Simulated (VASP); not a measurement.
Set up this calculation in VASP 6.6.1, as the native input.

| Item | Value |
| --- | --- |
| Task | single point |
| Functional | PBE |
| Potentials or basis | VASP PAW PBE potentials, release 64 (Sn_d, O) |
| Cutoff | 600 eV |
| k mesh | 8 × 8 × 8 |
| Occupations | fermi-dirac, width 0.02 eV |
| Spin | no spin polarisation |
| Dipole correction | no |
| Further INCAR settings | ALGO = Normal; EDIFF = 1e-06; NBANDS = 17 |

The structure of SnO lies in POSCAR:

```
SnO
1.0
    0.0000000000      2.5644085161      2.9648292222
    2.5644085161      0.0000000000      2.9648292222
    2.5644085161      2.5644085161      0.0000000000
Sn O
1 1
Direct
    0.0000000000      0.0000000000      0.0000000000
    0.2500000000      0.2500000000      0.2500000000
```

This cell differs from its parent crystal: epitaxial xy strain -5.3%.

These files were run (other wordings do the same):

INCAR

```
SYSTEM = SnO
  ALGO = Normal
  EDIFF = 1E-6
  ENCUT = 600
  GGA = PE
  GGA_COMPAT = .FALSE.
  ISIF = 2
  ISMEAR = -1
  LASPH = .TRUE.
  LCHARG = .FALSE.
  LREAL = .FALSE.
  LWAVE = .FALSE.
  NBANDS = 17
  NELM = 120
  PREC = Accurate
  SIGMA = 0.02
```

KPOINTS

```
k-points
0
G
  8 8 8
  0 0 0
```

Potentials or basis: VASP PAW PBE potentials, release 64 (Sn_d, O).

Command:

```sh
$ cat potpaw_PBE.64/Sn_d/POTCAR potpaw_PBE.64/O/POTCAR > POTCAR
$ mpirun -np 1 vasp_std > vasp.out
```

Results of the run:

```
Pressure               : 2.5 GPa
Band gap on the k mesh : zero (bands 10 and 11 overlap by 0.43 eV)
```

Caveat: the cell differs from its parent crystal (epitaxial xy strain -5.3%); the structure was generated, so it needn't be the stable form of SnO; semilocal functionals underestimate gaps, and a narrow one can read as zero; spin-orbit coupling is left out, which moves the levels of the heavy elements.

Wall time 35 s on 1 thread of Intel Xeon 8481C, with other jobs on the host, peak memory 0.21 GiB.
